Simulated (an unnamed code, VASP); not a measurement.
One calculation of Si, two programs

```
CELL_PARAMETERS angstrom
-0.02715 2.71547 2.71547
2.68832 0.00000 2.68832
2.71547 2.71547 -0.02715
ATOMIC_POSITIONS crystal
Si 0.50000 0.50000 0.50000
Si 0.75000 0.75000 0.75000
```

Change from the starting cell: strain -0.0200 x Voigt [0, 0, 0, 0, 1, 0], atoms carried along.

Alike in both runs: task single point; functional r2SCAN; k mesh 10 × 10 × 10; occupations gaussian, width 0.05 eV; no spin polarisation.

|  | VASP | unnamed code |
| --- | --- | --- |
| version | VASP 6.6.1 | unnamed code |
| potentials or method | VASP PAW PBE potentials, release 64 (Si) | scalar-relativistic, plane waves, PAW |
| plane-wave cutoff (eV) | 520 | 500 |
| valence electrons in the cell | 8 | 8 |

|  | VASP | unnamed code | unnamed code less VASP |
| --- | --- | --- | --- |
| gap on the k mesh at the Fermi level (eV) | 0.74 | 0.73 | -0.014 |
| least direct gap on the mesh (eV) | 2.58 | 2.56 | -0.016 |
| pressure (GPa) | 0.5 | 0.8 | +0.24 |
| traceless stress, the component that is largest in VASP (GPa) | 2.20 | 2.19 | -0.009 |
| rms of the force components (eV/Å) | 0.112 | 0.114 | +0.0014 |

VASP's potentials were made for PBE, not for r2SCAN. Atom by atom the forces differ by 0.001 eV/Å (rms over components).

How long it took:

- unnamed code: 6.6 s of wall time on 1 thread of an AMD EPYC 7R43 (Zen 3), started by `dft run input.yaml --threads 1 --pin off --max-ram 2560MiB --backend cpu --events-out ev --progress --plain --runs-dir out`.

Each run was timed once on a host shared with other jobs, which can slow it. A run may also have computed things that aren't shown. The unnamed code was a development build. These times show the scale of the cost.
